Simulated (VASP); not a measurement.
Ga2AsN:

```
CELL_PARAMETERS angstrom
-2.42256 2.42256 4.84512
2.42256 -2.42256 4.84512
2.42256 2.42256 -4.84512
ATOMIC_POSITIONS crystal
N 0.00000 0.00000 0.00000
N 0.25000 0.75000 0.50000
Ga 0.62500 0.62500 0.50000
Ga 0.87500 0.37500 0.00000
Ga 0.12500 0.12500 0.50000
Ga 0.37500 0.87500 0.00000
As 0.50000 0.50000 0.00000
As 0.75000 0.25000 0.50000
```

```yaml
Program: VASP 6.6.1
Task: relaxation of cell and atoms
Functional: PBE
Potentials_or_basis: VASP PAW PBE potentials, release 64 (N, Ga_d, As)
Cutoff: 800 eV
k_mesh: 6 × 6 × 6
Occupations: fermi-dirac, width 0.02 eV
Spin: no spin polarisation
```

At the start: pressure 37.9 GPa; volume 14.22 Å³/atom.

Q: How do energy, volume and symmetry change on relaxing?

A: Over 15 steps the energy falls by 797.0 meV/atom and the volume is 16.80 Å³/atom (+18.1 %); space group I-42d (No. 122, to 0.1 Å) before and after.

Step by step:
| step | energy change (eV) | largest force (eV/Å) | pressure (GPa) | volume (Å³) |
| --- | --- | --- | --- | --- |
| 1 | 0.0000 | 7.3123 | 37.95 | 113.74 |
| 2 | -3.7205 | 0.1858 | -14.39 | 178.67 |
| 3 | -5.6718 | 1.3602 | -6.38 | 147.54 |
| 4 | -5.6820 | 1.4827 | -5.62 | 146.11 |
| 5 | -5.6822 | 1.5795 | -4.99 | 145.03 |
| 6 | -6.2470 | 0.8051 | -1.20 | 136.78 |
| 7 | -6.3466 | 0.2524 | 2.08 | 131.87 |
| 8 | -6.3734 | 0.0903 | -0.35 | 134.81 |
| 9 | -6.3746 | 0.0342 | 0.05 | 134.30 |
| 10 | -6.3755 | 0.0155 | -0.01 | 134.38 |
| 11 | -6.3760 | 0.0057 | -0.07 | 134.48 |
| 12 | -6.3761 | 0.0123 | -0.10 | 134.51 |
| 13 | -6.3762 | 0.0080 | 0.08 | 134.26 |
| 14 | -6.3762 | 0.0103 | 0.03 | 134.35 |
| 15 | -6.3762 | 0.0014 | 0.00 | 134.37 |

Final structure:
```
CELL_PARAMETERS angstrom
-2.58581 2.58581 5.02407
2.58581 -2.58581 5.02407
2.58581 2.58581 -5.02407
ATOMIC_POSITIONS crystal
N 0.00000 0.00000 0.00000
N 0.25000 0.75000 0.50000
Ga 0.62500 0.69577 0.57077
Ga 0.94577 0.37500 0.07077
Ga 0.12500 0.05423 0.42923
Ga 0.30423 0.87500 0.92923
As 0.50000 0.50000 0.00000
As 0.75000 0.25000 0.50000
```

Caveat: the volume moved by over 15 % at a fixed basis, so the end points are rough.

The PBE cell relaxation behind this (8 atoms in its input) took 13 min on 8 MPI ranks of Intel Xeon Platinum 8488C (Sapphire Rapids). Launch command: `mpirun -np 8 vasp_std > vasp.out`. The host was shared with other jobs, which can slow a run.
